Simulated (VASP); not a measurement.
# K3CO (Pm-3m) in VASP: single point with revPBE+D3(BJ)

Aim: the single point of K3CO with revPBE+D3(BJ).

All numbers are computed with VASP 6.6.1; they aren't measurements. Logs are shortened: lines on timing, memory, paths and dates and some standing lists are left out, and cuts for length are marked.

## 1. The cell of the first run

The structure is cubic, space group Pm-3m (No. 221). The conventional cell has a = 5.183 Å, b = 5.183 Å, c = 5.183 Å, α = 90.00°, β = 90.00°, γ = 90.00°. C (site symmetry m-3m) has 12 K at 3.67 Å and 8 O at 4.49 Å within 4.8 Å. Within 3.4 Å of O (site symmetry m-3m) lie 6 K at 2.59 Å. K (site symmetry 4/mmm) has 2 O at 2.59 Å within 3.4 Å.

## 2. Single point, revPBE+D3(BJ)

Contents of INCAR:

```
SYSTEM = K3CO
  ALGO = Normal
  EDIFF = 1E-6
  ENCUT = 600
  GGA = RE
  GGA_COMPAT = .FALSE.
  ISIF = 2
  ISMEAR = -1
  IVDW = 12
  LASPH = .TRUE.
  LCHARG = .TRUE.
  LELF = .TRUE.
  LREAL = .FALSE.
  LVHAR = .TRUE.
  LWAVE = .FALSE.
  NBANDS = 26
  NELM = 120
  PREC = Accurate
  SIGMA = 0.05
```

Contents of KPOINTS:

```
k-points
0
G
  5 5 5
  0 0 0
```

Contents of POSCAR:

```
K3CO
1.0
    5.1832073204      0.0000000000      0.0000000000
    0.0000000000      5.1832073204      0.0000000000
    0.0000000000      0.0000000000      5.1832073204
C O K
1 1 3
Direct
    0.0000000000      0.0000000000      0.0000000000
    0.5000000000      0.5000000000      0.5000000000
    0.5000000000      0.5000000000      0.0000000000
    0.0000000000      0.5000000000      0.5000000000
    0.5000000000      0.0000000000      0.5000000000
```

Potentials or basis: VASP PAW PBE potentials, release 64 (C, O, K_sv).

The run is started by

```bash
> cat potpaw_PBE.64/C/POTCAR potpaw_PBE.64/O/POTCAR potpaw_PBE.64/K_sv/POTCAR > POTCAR
> mpirun -np 1 vasp_std > vasp.out
```

OUTCAR:

```text
SYSTEM = K3CO
   EDIFF = 1E-6
   ENCUT = 600
   GGA = RE
   ISIF = 2
   ISMEAR = -1
   IVDW = 12
   LASPH = .TRUE.
   LREAL = .FALSE.
   NELM = 120
   PREC = Accurate
 IVDW          = 12

 ion  position               nearest neighbor table
   1  0.000  0.000  0.000-
   2  0.500  0.500  0.500-   3 2.59   4 2.59   5 2.59   3 2.59   5 2.59   4 2.59
   3  0.500  0.500  0.000-   2 2.59   2 2.59   5 3.67   4 3.67   4 3.67   5 3.67   5 3.67   5 3.67
                             4 3.67   4 3.67
   4  0.000  0.500  0.500-   2 2.59   2 2.59   5 3.67   3 3.67   5 3.67   3 3.67   3 3.67   5 3.67
                             3 3.67   5 3.67
   5  0.500  0.000  0.500-   2 2.59   2 2.59   4 3.67   3 3.67   3 3.67   3 3.67   4 3.67   3 3.67
                             4 3.67   4 3.67

  LATTYP: Found a simple cubic cell.
 ALAT       =     5.1832073204

  Lattice vectors:

 A1 = (   5.1832073204,   0.0000000000,   0.0000000000)
 A2 = (   0.0000000000,   5.1832073204,   0.0000000000)
 A3 = (   0.0000000000,   0.0000000000,   5.1832073204)

Analysis of symmetry for initial positions (statically):
=====================================================================
 Subroutine PRICEL returns:
 Original cell was already a primitive cell.

 Routine SETGRP: Setting up the symmetry group for a
 simple cubic supercell.

 Subroutine GETGRP returns: Found 48 space group operations
 (whereof 48 operations were pure point group operations)
 out of a pool of 48 trial point group operations.

The static configuration has the point symmetry O_h .

Analysis of symmetry for dynamics (positions and initial velocities):
=====================================================================
 Subroutine PRICEL returns:
 Original cell was already a primitive cell.

 Routine SETGRP: Setting up the symmetry group for a
 simple cubic supercell.

 Subroutine GETGRP returns: Found 48 space group operations
 (whereof 48 operations were pure point group operations)
 out of a pool of 48 trial point group operations.

The dynamic configuration has the point symmetry O_h .

 Subroutine INISYM returns: Found 48 space group operations
 (whereof 48 operations are pure point group operations),
 and found     1 'primitive' translations

----------------------------------------------------------------------------------------

                                     Primitive cell

  volume of cell :     139.2502

  direct lattice vectors                    reciprocal lattice vectors
     5.183207320  0.000000000  0.000000000     0.192930735  0.000000000  0.000000000
     0.000000000  5.183207320  0.000000000     0.000000000  0.192930735  0.000000000
     0.000000000  0.000000000  5.183207320     0.000000000  0.000000000  0.192930735

  length of vectors
     5.183207320  5.183207320  5.183207320     0.192930735  0.192930735  0.192930735

  position of ions in fractional coordinates (direct lattice)
     0.000000000  0.000000000  0.000000000
     0.500000000  0.500000000  0.500000000
     0.500000000  0.500000000  0.000000000
     0.000000000  0.500000000  0.500000000
     0.500000000  0.000000000  0.500000000

  ion indices of the primitive-cell ions
   primitive index   ion index
                 1           1
                 2           2
                 3           3
                 4           4
                 5           5

----------------------------------------------------------------------------------------

 KPOINTS: k-points

Automatic generation of k-mesh.
 Grid dimensions read from file:
 generate k-points for:    5    5    5

 Generating k-lattice:

  Cartesian coordinates                     Fractional coordinates (reciprocal lattice)
     0.038586147  0.000000000  0.000000000     0.200000000  0.000000000  0.000000000
     0.000000000  0.038586147  0.000000000     0.000000000  0.200000000  0.000000000
     0.000000000  0.000000000  0.038586147     0.000000000  0.000000000  0.200000000

  Length of vectors
     0.038586147  0.038586147  0.038586147

  Shift w.r.t. Gamma in fractional coordinates (k-lattice)
     0.000000000  0.000000000  0.000000000

 Subroutine IBZKPT returns following result:
 ===========================================

 Found     10 irreducible k-points:

 Following reciprocal coordinates:
            Coordinates               Weight
  0.000000  0.000000  0.000000      1.000000
  0.200000  0.000000  0.000000      6.000000
  0.400000  0.000000  0.000000      6.000000
  0.200000  0.200000  0.000000     12.000000
  0.400000  0.200000  0.000000     24.000000
  0.400000  0.400000  0.000000     12.000000
  0.200000  0.200000  0.200000      8.000000
  0.400000  0.200000  0.200000     24.000000
  0.400000  0.400000  0.200000     24.000000
  0.400000  0.400000  0.400000      8.000000
   k-points           NKPTS =     10   k-points in BZ     NKDIM =     10   number of bands    NBANDS=     26
   number of dos      NEDOS =    301   number of ions     NIONS =      5
   total plane-waves  NPLWV =  74088
   dimension x,y,z NGX =    42 NGY =   42 NGZ =   42
   dimension x,y,z NGXF=    84 NGYF=   84 NGZF=   84
   ions per type =               1   1   3
   NGX,Y,Z   is equivalent  to a cutoff of  13.47, 13.47, 13.47 a.u.
   NGXF,Y,Z  is equivalent  to a cutoff of  26.94, 26.94, 26.94 a.u.
 SYSTEM =  K3CO
   PREC   = accura    normal or accurate (medium, high low for compatibility)
   ISTART =      0    job   : 0-new  1-cont  2-samecut
   ICHARG =      2    charge: 1-file 2-atom 10-const
   ISPIN  =      1    spin polarized calculation?
   LNONCOLLINEAR =      F non collinear calculations
   LSORBIT =      F    spin-orbit coupling
   LASPH  =      T    aspherical Exc in radial PAW
   ENCUT  =  600.0 eV  44.10 Ry    6.64 a.u.  10.35 10.35 10.35*2*pi/ulx,y,z
   NELM   =    120;   NELMIN=  2; NELMDL= -5     # of ELM steps
   EDIFF  = 0.1E-05   stopping-criterion for ELM
   LREAL  =      F    real-space projection
   EDIFFG = 0.1E-04   stopping-criterion for IOM
   NSW    =      0    number of steps for IOM
   IBRION =     -1    ionic relax: 0-MD 1-quasi-New 2-CG
   NFREE  =      0    steps in history (QN), initial steepest desc. (CG)
   ISIF   =      2    stress and relaxation
   ISYM   =      2    0-nonsym 1-usesym 2-fastsym
   POTIM  = 0.5000    time-step for ionic-motion
   TEBEG  =    0.0;   TEEND  =   0.0 temperature during run
   PSTRESS=    0.0 pullay stress
   NELECT =      37.0000    total number of electrons
   NUPDOWN=      -1.0000    fix difference up-down
   EMIN   =  10.00;   EMAX   =-10.00  energy-range for DOS
   EFERMI =   0.00;   METHOD = LEGACY
   ISMEAR =    -1;   SIGMA  =   0.05  broadening in eV -4-tet -1-fermi 0-gaus
   EFERMI_NEDOS =   21; number of points for ismear=-14 and -15
   IALGO  =     38    algorithm
   IMIX   =      4    mixing-type and parameters
     AMIX     =   0.40;   BMIX     =  1.00
     AMIX_MAG =   1.60;   BMIX_MAG =  1.00
  volume/ion in A,a.u.               =      27.85       187.94
  Fermi-wavevector in a.u.,A,eV,Ry     =   1.052471  1.988882 15.071110  1.107695
  Thomas-Fermi vector in A             =   2.187555
   LORBIT       =      0    0 simple, 1 ext, 2 COOP (PROOUT), +10 PAW based schemes
   GGA     = RE    functional components
   LHFCALC =     F    Hartree Fock is set to
   AEXX    =    0.0000 exact exchange contribution
   IVDW    =    12    specifies the selected vdW correction
   LEPSILON=     F    determine dielectric tensor
   LRPA    =     F    only Hartree local field effects (RPA)
 non-spin polarized calculation
  energy-cutoff  :      600.00
  volume of cell :      139.25
 maximum number of plane-waves:      4697
 NGX is ok and might be reduce to    42

 number of electron      36.9999992 magnetization

 Free energy of the ion-electron system (eV)
  ---------------------------------------------------
  ext. energy  EPLUGINS =         0.00000000
  ---------------------------------------------------
  free energy    TOTEN  =       -13.40477239 eV

  energy without entropy =      -13.28714882  energy(sigma->0) =      -13.34596061

 E-fermi :  -0.1316     XC(G=0):  -7.2589

 val. band max:       -0.1806746022   @ k =   0.4000   0.4000   0.4000
 cond. band min:      -0.1119330739   @ k =   0.4000   0.2000   0.2000
 fundamental gap:      0.0687415283
 Fermi energy:        -0.1316462190

 k-point     1 :       0.0000    0.0000    0.0000
  band No.  band energies     occupation
      1     -29.8429      2.00000
      2     -29.7466      2.00000
      3     -29.7466      2.00000
      4     -15.0057      2.00000
      5     -13.5356      2.00000
      6     -13.5356      2.00000
[... 18 lines left out ...]
     25       5.2392      0.00000
     26       5.2392      0.00000

 k-point     2 :       0.2000    0.0000    0.0000
  band No.  band energies     occupation
      1     -29.8346      2.00000
      2     -29.7543      2.00000
      3     -29.7465      2.00000
      4     -15.1199      2.00000
      5     -13.5124      2.00000
      6     -13.5124      2.00000
[... 18 lines left out ...]
     25       5.5231      0.00000
     26       5.5231      0.00000

 k-point     3 :       0.4000    0.0000    0.0000
  band No.  band energies     occupation
      1     -29.8158      2.00000
      2     -29.7723      2.00000
      3     -29.7463      2.00000
      4     -15.2736      2.00000
      5     -13.4615      2.00000
      6     -13.4615      2.00000
[... 166 lines left out ...]
 k-point     9 :       0.4000    0.4000    0.2000
  band No.  band energies     occupation
      1     -29.7903      2.00000
      2     -29.7739      2.00000
      3     -29.7674      2.00000
      4     -15.5886      2.00000
      5     -13.5617      2.00000
      6     -13.4914      2.00000
[... 18 lines left out ...]
     25       6.0264      0.00000
     26       6.1503      0.00000

 k-point    10 :       0.4000    0.4000    0.4000
  band No.  band energies     occupation
      1     -29.7829      2.00000
      2     -29.7737      2.00000
      3     -29.7737      2.00000
      4     -15.7107      2.00000
      5     -13.5611      2.00000
      6     -13.5527      2.00000
[... 18 lines left out ...]
     25       6.3352      0.00000
     26       6.3352      0.00000

------------------------ aborting loop because EDIFF is reached ----------------------------------------

 Edisp (eV)   -1.50295

 E8    (eV) :    -1.0933

  FORCE on cell =-STRESS in cart. coord.  units (eV):
  Direction    XX          YY          ZZ          XY          YZ          ZX
  --------------------------------------------------------------------------------------
  -------------------------------------------------------------------------------------
  Total      -0.35919    -0.35919    -0.35919    -0.00000    -0.00000     0.00000
  in kB      -4.13274    -4.13274    -4.13274    -0.00000    -0.00000     0.00000
  external pressure =       -4.13 kB  Pullay stress =        0.00 kB

 VOLUME and BASIS-vectors are now :
 -----------------------------------------------------------------------------
  energy-cutoff  :      600.00
  volume of cell :      139.25
      direct lattice vectors                 reciprocal lattice vectors
     5.183207320  0.000000000  0.000000000     0.192930735  0.000000000  0.000000000
     0.000000000  5.183207320  0.000000000     0.000000000  0.192930735  0.000000000
     0.000000000  0.000000000  5.183207320     0.000000000  0.000000000  0.192930735

 POSITION                                       TOTAL-FORCE (eV/Angst)
 -----------------------------------------------------------------------------------
      0.00000      0.00000      0.00000         0.000000      0.000000      0.000000
      2.59160      2.59160      2.59160         0.000000      0.000000      0.000000
      2.59160      2.59160      0.00000         0.000000      0.000000      0.000000
      0.00000      2.59160      2.59160         0.000000      0.000000      0.000000
      2.59160      0.00000      2.59160         0.000000      0.000000      0.000000
 -----------------------------------------------------------------------------------
    total drift:                                0.000000     -0.000000      0.000000

  FREE ENERGIE OF THE ION-ELECTRON SYSTEM (eV)
  ---------------------------------------------------
  free  energy   TOTEN  =       -14.9077238630 eV

  energy  without entropy=      -14.7901002855  energy(sigma->0) =      -14.84891207
```

Wall time 96 s (1 thread of Intel Xeon 8481C, shared host); peak memory 0.28 GiB.

What came out:

```
Free energy                : -14.9077 eV
Pressure                   : -0.4 GPa
Band gap on the k mesh     : zero (an odd number of electrons rules out a gap without spin polarisation)
Dispersion energy per atom : -0.301 eV
```

Caveat: the PAW data sets were made with another functional, which shifts forces and pressure a little.

The gap in the log of VASP goes by the Fermi energy; the results here count the filled bands.